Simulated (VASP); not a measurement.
Here is a VASP 6.6.1 calculation.

File INCAR:

```
SYSTEM = TiO2
PREC = Accurate
ENCUT = 520
EDIFF = 1E-6
ISMEAR = 0
SIGMA = 0.02
LREAL = .FALSE.
LASPH = .TRUE.
NELM = 120
ALGO = Normal
ISIF = 2
LWAVE = .FALSE.
LCHARG = .FALSE.
LDIPOL = .TRUE.
IDIPOL = 3
DIPOL = 0.5 0.5 0.500
GGA = PE
IVDW = 12
NBANDS = 19
GGA_COMPAT = .FALSE.
NELMDL = -8
```

File KPOINTS:

```
regular mesh
0
G
  12 12 1
  0 0 0
```

Contents of POSCAR:

```
TiO2
1.0
    2.6980000000      0.0000000000      0.0000000000
   -1.3490000000      2.3365365394      0.0000000000
    0.0000000000      0.0000000000     32.0000000000
Ti O
1 2
Direct
    0.0000000000      0.0000000000      0.5000000000
    0.3333333333      0.6666666667      0.5352187500
    0.3333333333      0.6666666667      0.4647812500
```

Potentials or basis: VASP PAW PBE potentials, release 64 (Ti_sv, O).

Command:

```sh
$ cat potpaw_PBE.64/Ti_sv/POTCAR potpaw_PBE.64/O/POTCAR > POTCAR
$ mpirun -np 1 vasp_std > vasp.out
```

(1) What does it give for the band gap on the k mesh?

(2) Estimate the dispersion energy per atom.

(3) What does it give for the largest force?

Results:

(1) 1.52 eV (least direct gap 1.65 eV).

(2) -0.164 eV.

(3) 1.149 eV/Å.

Time and hardware: the PBE+D3(BJ) single point behind this (3 atoms in its input) took 1.7 min on one MPI rank of Intel Xeon 8481C. The host was shared, so the time is rough.
